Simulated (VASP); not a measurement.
Input of a VASP 6.6.1 run:

File INCAR:

```
SYSTEM = RbYSc
  ALGO = All
  EDIFF = 1E-6
  ENCUT = 500
  GGA = PE
  GGA_COMPAT = .FALSE.
  ISEARCH = 1
  ISIF = 2
  ISMEAR = 0
  KPAR = 4
  LASPH = .TRUE.
  LCHARG = .FALSE.
  LREAL = .FALSE.
  LWAVE = .FALSE.
  NBANDS = 40
  NELM = 300
  PREC = Accurate
  SIGMA = 0.1
```

KPOINTS

```
k-points
0
G
  8 8 4
  0 0 0
```

Contents of POSCAR:

```
RbYSc
1.0
    4.6325582896      0.0000000000      0.0000000000
    0.0000000000      4.6325582896      0.0000000000
    0.0000000000      0.0000000000     12.9927507440
Rb Y Sc
2 2 2
Direct
    0.5000000000      0.0000000000      0.6376598357
    0.0000000000      0.5000000000      0.3623401643
    0.0000000000      0.0000000000      0.0000000000
    0.5000000000      0.5000000000      0.0000000000
    0.0000000000      0.5000000000      0.8160647653
    0.5000000000      0.0000000000      0.1839352347
```

Potentials or basis: VASP PAW PBE potentials, release 64 (Rb_sv, Y_sv, Sc_sv).

The run is started by

```bash
$ cat potpaw_PBE.64/Rb_sv/POTCAR potpaw_PBE.64/Y_sv/POTCAR potpaw_PBE.64/Sc_sv/POTCAR > POTCAR
$ mpirun -np 4 vasp_std > vasp.out
```

(1) What does it give for the band gap on the k mesh?

(2) Estimate the largest force.

(3) Predict the pressure.

Answers

(1) zero (bands 31 and 32 overlap by 0.73 eV).

(2) 0.011 eV/Å.

(3) 0.0 GPa.

Time and hardware: the PBE single point behind this (6 atoms in its input) took 2.8 min on 4 MPI ranks of Intel Xeon 6975P-C (Granite Rapids). The host was shared, so the time is rough.
